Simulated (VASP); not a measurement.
# InAs (F-43m) in VASP: single point with PBE

Aim: the single point of InAs with PBE.

Program: VASP 6.6.1. These are calculated values, not measurements. Logs are shortened: lines on timing, memory, paths and dates and some standing lists are left out, and cuts for length are marked.

## 1. The cell of the first run

It takes space group F-43m (No. 216, cubic). The conventional cell has a = 6.108 Å, b = 6.108 Å, c = 6.108 Å, α = 90.00°, β = 90.00°, γ = 90.00°. In (site symmetry -43m) has 4 As at 2.64 Å within 3.5 Å. Within 3.5 Å of As (site symmetry -43m) lie 4 In at 2.64 Å.

## 2. Single point, PBE

POSCAR

```
InAs
1.0
    0.0000000000      3.0541788371      3.0541788371
    3.0541788371      0.0000000000      3.0541788371
    3.0541788371      3.0541788371      0.0000000000
In As
1 1
Direct
    0.0000000000      0.0000000000      0.0000000000
    0.2500000000      0.2500000000      0.2500000000
```

INCAR.step1

```
SYSTEM = InAs
  PREC = Accurate
  ENCUT = 400
  EDIFF = 1E-6
  ISMEAR = 0
  SIGMA = 0.1
  LREAL = .FALSE.
  LASPH = .TRUE.
  NELM = 120
  ALGO = Normal
  ISIF = 2
  LWAVE = .FALSE.
  LCHARG = .TRUE.
  GGA = PE
  NBANDS = 16
  GGA_COMPAT = .FALSE.
  NEDOS = 2001
  LORBIT = 11
```

KPOINTS.step1

```
regular mesh
0
G
  12 12 12
  0 0 0
```

INCAR.step2

```
SYSTEM = InAs
  PREC = Accurate
  ENCUT = 400
  EDIFF = 1E-6
  ISMEAR = -5
  SIGMA = 0.1
  LREAL = .FALSE.
  LASPH = .TRUE.
  NELM = 120
  ALGO = Normal
  ISIF = 2
  LWAVE = .FALSE.
  LCHARG = .FALSE.
  GGA = PE
  LORBIT = 10
  NBANDS = 16
  NEDOS = 1001
  ICHARG = 11
  GGA_COMPAT = .FALSE.
```

KPOINTS.step2

```
regular mesh
0
G
  18 18 18
  0 0 0
```

Potentials or basis: VASP PAW PBE potentials, release 64 (In_d, As).

Started as:

```sh
> cat potpaw_PBE.64/In_d/POTCAR potpaw_PBE.64/As/POTCAR > POTCAR
> cp INCAR.step1 INCAR
> cp KPOINTS.step1 KPOINTS
> mpirun -np 1 vasp_std > vasp.out
> cp INCAR.step2 INCAR
> cp KPOINTS.step2 KPOINTS
> mpirun -np 1 vasp_std > vasp.out
```

OUTCAR:

```text
SYSTEM = InAs
   PREC = Accurate
   ENCUT = 400
   EDIFF = 1E-6
   ISMEAR = -5
   LREAL = .FALSE.
   LASPH = .TRUE.
   NELM = 120
   ISIF = 2
   GGA = PE
   LORBIT = 10
   ICHARG = 11

 ion  position               nearest neighbor table
   1  0.000  0.000  0.000-   2 2.64   2 2.64   2 2.64   2 2.64
   2  0.250  0.250  0.250-   1 2.64   1 2.64   1 2.64   1 2.64

  LATTYP: Found a face centered cubic cell.
 ALAT       =     6.1083576742

  Lattice vectors:

 A1 = (   0.0000000000,   3.0541788371,   3.0541788371)
 A2 = (   3.0541788371,   0.0000000000,   3.0541788371)
 A3 = (   3.0541788371,   3.0541788371,   0.0000000000)

Analysis of symmetry for initial positions (statically):
=====================================================================
 Subroutine PRICEL returns:
 Original cell was already a primitive cell.

 Routine SETGRP: Setting up the symmetry group for a
 face centered cubic supercell.

 Subroutine GETGRP returns: Found 24 space group operations
 (whereof 24 operations were pure point group operations)
 out of a pool of 48 trial point group operations.

The static configuration has the point symmetry T_d .

Analysis of symmetry for dynamics (positions and initial velocities):
=====================================================================
 Subroutine PRICEL returns:
 Original cell was already a primitive cell.

 Routine SETGRP: Setting up the symmetry group for a
 face centered cubic supercell.

 Subroutine GETGRP returns: Found 24 space group operations
 (whereof 24 operations were pure point group operations)
 out of a pool of 48 trial point group operations.

The dynamic configuration has the point symmetry T_d .

 Subroutine INISYM returns: Found 24 space group operations
 (whereof 24 operations are pure point group operations),
 and found     1 'primitive' translations

----------------------------------------------------------------------------------------

                                     Primitive cell

  volume of cell :      56.9788

  direct lattice vectors                    reciprocal lattice vectors
     0.000000000  3.054178837  3.054178837    -0.163710125  0.163710125  0.163710125
     3.054178837  0.000000000  3.054178837     0.163710125 -0.163710125  0.163710125
     3.054178837  3.054178837  0.000000000     0.163710125  0.163710125 -0.163710125

  length of vectors
     4.319261133  4.319261133  4.319261133     0.283554255  0.283554255  0.283554255

  position of ions in fractional coordinates (direct lattice)
     0.000000000  0.000000000  0.000000000
     0.250000000  0.250000000  0.250000000

  ion indices of the primitive-cell ions
   primitive index   ion index
                 1           1
                 2           2

----------------------------------------------------------------------------------------

 KPOINTS: regular mesh

Automatic generation of k-mesh.
 Grid dimensions read from file:
 generate k-points for:   18   18   18

 Generating k-lattice:

  Cartesian coordinates                     Fractional coordinates (reciprocal lattice)
    -0.009095007  0.009095007  0.009095007     0.055555556  0.000000000  0.000000000
     0.009095007 -0.009095007  0.009095007     0.000000000  0.055555556  0.000000000
     0.009095007  0.009095007 -0.009095007     0.000000000  0.000000000  0.055555556

  Length of vectors
     0.015753014  0.015753014  0.015753014

  Shift w.r.t. Gamma in fractional coordinates (k-lattice)
     0.000000000  0.000000000  0.000000000

 TETIRR: Found    806 inequivalent tetrahedra from    34992

 Subroutine IBZKPT returns following result:
 ===========================================

 Found    195 irreducible k-points:

 Following reciprocal coordinates:
            Coordinates               Weight
  0.000000  0.000000  0.000000      1.000000
  0.055556  0.000000  0.000000      8.000000
  0.111111  0.000000  0.000000      8.000000
  0.166667  0.000000  0.000000      8.000000
  0.222222  0.000000  0.000000      8.000000
  0.277778  0.000000  0.000000      8.000000
[... 16 lines left out ...]
 -0.277778  0.055556  0.000000     24.000000
 -0.222222  0.055556  0.000000     24.000000
 [... further k-points ...]
   k-points           NKPTS =    195   k-points in BZ     NKDIM =    195   number of bands    NBANDS=     16
   number of dos      NEDOS =   1001   number of ions     NIONS =      2
   total plane-waves  NPLWV =  21952
   dimension x,y,z NGX =    28 NGY =   28 NGZ =   28
   dimension x,y,z NGXF=    56 NGYF=   56 NGZF=   56
   ions per type =               1   1
   NGX,Y,Z   is equivalent  to a cutoff of  10.78, 10.78, 10.78 a.u.
   NGXF,Y,Z  is equivalent  to a cutoff of  21.55, 21.55, 21.55 a.u.
 SYSTEM =  InAs
   PREC   = accura    normal or accurate (medium, high low for compatibility)
   ISTART =      0    job   : 0-new  1-cont  2-samecut
   ICHARG =     11    charge: 1-file 2-atom 10-const
   ISPIN  =      1    spin polarized calculation?
   LNONCOLLINEAR =      F non collinear calculations
   LSORBIT =      F    spin-orbit coupling
   LASPH  =      T    aspherical Exc in radial PAW
   ENCUT  =  400.0 eV  29.40 Ry    5.42 a.u.   7.04  7.04  7.04*2*pi/ulx,y,z
   NELM   =    120;   NELMIN=  2; NELMDL=  0     # of ELM steps
   EDIFF  = 0.1E-05   stopping-criterion for ELM
   LREAL  =      F    real-space projection
   EDIFFG = 0.1E-04   stopping-criterion for IOM
   NSW    =      0    number of steps for IOM
   IBRION =     -1    ionic relax: 0-MD 1-quasi-New 2-CG
   NFREE  =      0    steps in history (QN), initial steepest desc. (CG)
   ISIF   =      2    stress and relaxation
   ISYM   =      2    0-nonsym 1-usesym 2-fastsym
   POTIM  = 0.5000    time-step for ionic-motion
   TEBEG  =    0.0;   TEEND  =   0.0 temperature during run
   PSTRESS=    0.0 pullay stress
   NELECT =      18.0000    total number of electrons
   NUPDOWN=      -1.0000    fix difference up-down
   EMIN   =  10.00;   EMAX   =-10.00  energy-range for DOS
   EFERMI =   0.00;   METHOD = LEGACY
   ISMEAR =    -5;   SIGMA  =   0.10  broadening in eV -4-tet -1-fermi 0-gaus
   EFERMI_NEDOS =   21; number of points for ismear=-14 and -15
   IALGO  =     38    algorithm
   IMIX   =      4    mixing-type and parameters
     AMIX     =   0.40;   BMIX     =  1.00
     AMIX_MAG =   1.60;   BMIX_MAG =  1.00
  volume/ion in A,a.u.               =      28.49       192.26
  Fermi-wavevector in a.u.,A,eV,Ry     =   1.114965  2.106978 16.914039  1.243147
  Thomas-Fermi vector in A             =   2.251565
   LORBIT       =     10    0 simple, 1 ext, 2 COOP (PROOUT), +10 PAW based schemes
   GGA     = PE    functional components
   LHFCALC =     F    Hartree Fock is set to
   AEXX    =    0.0000 exact exchange contribution
   IVDW    =     0    specifies the selected vdW correction
   LEPSILON=     F    determine dielectric tensor
   LRPA    =     F    only Hartree local field effects (RPA)
 non-spin polarized calculation
 Fermi weights with tetrahedron method with Bloechl corrections
  energy-cutoff  :      400.00
  volume of cell :       56.98
 maximum number of plane-waves:      1056

 number of electron      18.0000004 magnetization

 Free energy of the ion-electron system (eV)
  ---------------------------------------------------
  ext. energy  EPLUGINS =         0.00000000
  ---------------------------------------------------
  free energy    TOTEN  =        -7.70522294 eV

  energy without entropy =       -7.70522294  energy(sigma->0) =       -7.70522294

 E-fermi :   4.2067     XC(G=0):  -8.9609

 val. band max:        4.2056152939   @ k =   0.0000   0.0000   0.0000
 cond. band min:       4.2056157091   @ k =   0.0000   0.0000   0.0000
 fundamental gap:      0.0000004152
 Fermi energy:         4.2067427016

 k-point     1 :       0.0000    0.0000    0.0000
  band No.  band energies     occupation
      1     -10.1267      2.00000
      2     -10.1267      2.00000
      3     -10.1267      2.00000
      4     -10.0113      2.00000
      5     -10.0113      2.00000
      6      -7.4641      2.00000
[... 8 lines left out ...]
     15      13.8090      0.00000
     16      13.8090      0.00000

 k-point     2 :       0.0556    0.0000    0.0000
  band No.  band energies     occupation
      1     -10.1303      2.00000
      2     -10.1255      2.00000
      3     -10.1255      2.00000
      4     -10.0113      2.00000
      5     -10.0113      2.00000
      6      -7.4335      2.00000
[... 8 lines left out ...]
     15      13.4834      0.00000
     16      13.4834      0.00000

 k-point     3 :       0.1111    0.0000    0.0000
  band No.  band energies     occupation
      1     -10.1406      2.00000
      2     -10.1224      2.00000
      3     -10.1224      2.00000
      4     -10.0114      2.00000
      5     -10.0114      2.00000
      6      -7.3430      2.00000
[... 8 lines left out ...]
     15      13.0556      0.00000
     16      13.0556      0.00000

 k-point     4 :       0.1667    0.0000    0.0000
  band No.  band energies     occupation
      1     -10.1560      2.00000
      2     -10.1178      2.00000
      3     -10.1178      2.00000
      4     -10.0112      2.00000
      5     -10.0112      2.00000
      6      -7.1973      2.00000
[... 8 lines left out ...]
     15      12.7657      0.00000
     16      12.7657      0.00000
[... 324 lines left out ...]
 k-point    22 :      -0.3333    0.0556    0.0000
  band No.  band energies     occupation
      1     -10.2168      2.00000
      2     -10.1018      2.00000
      3     -10.1005      2.00000
      4     -10.0094      2.00000
      5     -10.0059      2.00000
      6      -6.4371      2.00000
[... 8 lines left out ...]
     15      12.9777      0.00000
     16      13.9708      0.00000

 k-point    23 :      -0.2778    0.0556    0.0000
  band No.  band energies     occupation
      1     -10.2012      2.00000
      2     -10.1060      2.00000
      3     -10.1038      2.00000
      4     -10.0113      2.00000
      5     -10.0072      2.00000
      6      -6.6748      2.00000
[... 8 lines left out ...]
     15      12.5356      0.00000
     16      13.5091      0.00000

 k-point    24 :      -0.2222    0.0556    0.0000
  band No.  band energies     occupation
      1     -10.1833      2.00000
      2     -10.1111      2.00000
      3     -10.1082      2.00000
      4     -10.0125      2.00000
      5     -10.0085      2.00000
      6      -6.9077      2.00000
[... 8 lines left out ...]
     15      12.5963      0.00000
     16      13.2939      0.00000

 [... further k-points ...]

------------------------ aborting loop because EDIFF is reached ----------------------------------------

  FORCE on cell =-STRESS in cart. coord.  units (eV):
  Direction    XX          YY          ZZ          XY          YZ          ZX
  --------------------------------------------------------------------------------------
  -------------------------------------------------------------------------------------
  Total        0.7349177      0.7349177      0.7349177     -0.0000000      0.0000000     -0.0000000
  in kB       20.6650227     20.6650227     20.6650227     -0.0000000      0.0000000     -0.0000000
  external PRESSURE =      20.6650227 kB  Pullay stress =       0.0000000 kB

 VOLUME and BASIS-vectors are now :
 -----------------------------------------------------------------------------
  energy-cutoff  :      400.00
  volume of cell :       56.98
      direct lattice vectors                 reciprocal lattice vectors
     0.000000000  3.054178837  3.054178837    -0.163710125  0.163710125  0.163710125
     3.054178837  0.000000000  3.054178837     0.163710125 -0.163710125  0.163710125
     3.054178837  3.054178837  0.000000000     0.163710125  0.163710125 -0.163710125

 POSITION                                       TOTAL-FORCE (eV/Angst)
 -----------------------------------------------------------------------------------
      0.00000      0.00000      0.00000         0.000000      0.000000      0.000000
      1.52709      1.52709      1.52709        -0.000000     -0.000000     -0.000000
 -----------------------------------------------------------------------------------
    total drift:                               -0.000000     -0.000000     -0.000000

  FREE ENERGIE OF THE ION-ELECTRON SYSTEM (eV)
  ---------------------------------------------------
  free  energy   TOTEN  =        -7.7052229438 eV

  energy  without entropy=       -7.7052229438  energy(sigma->0) =       -7.70522294

 total charge

# of ion       s       p       d       tot
------------------------------------------
    1        0.849   0.705   9.885  11.439
    2        1.222   1.552   0.021   2.795
--------------------------------------------------
tot          2.071   2.257   9.905  14.234
```

Run time: 1.8 min. Hardware: 1 thread of Intel Xeon 8481C, shared host; peak memory 0.24 GiB.

Results:

```yaml
Valence_electrons_inside_the_program's_atomic_spheres: In 11.44; As 2.79
```

Caveat: spin-orbit coupling is left out, which moves the levels of the heavy elements.
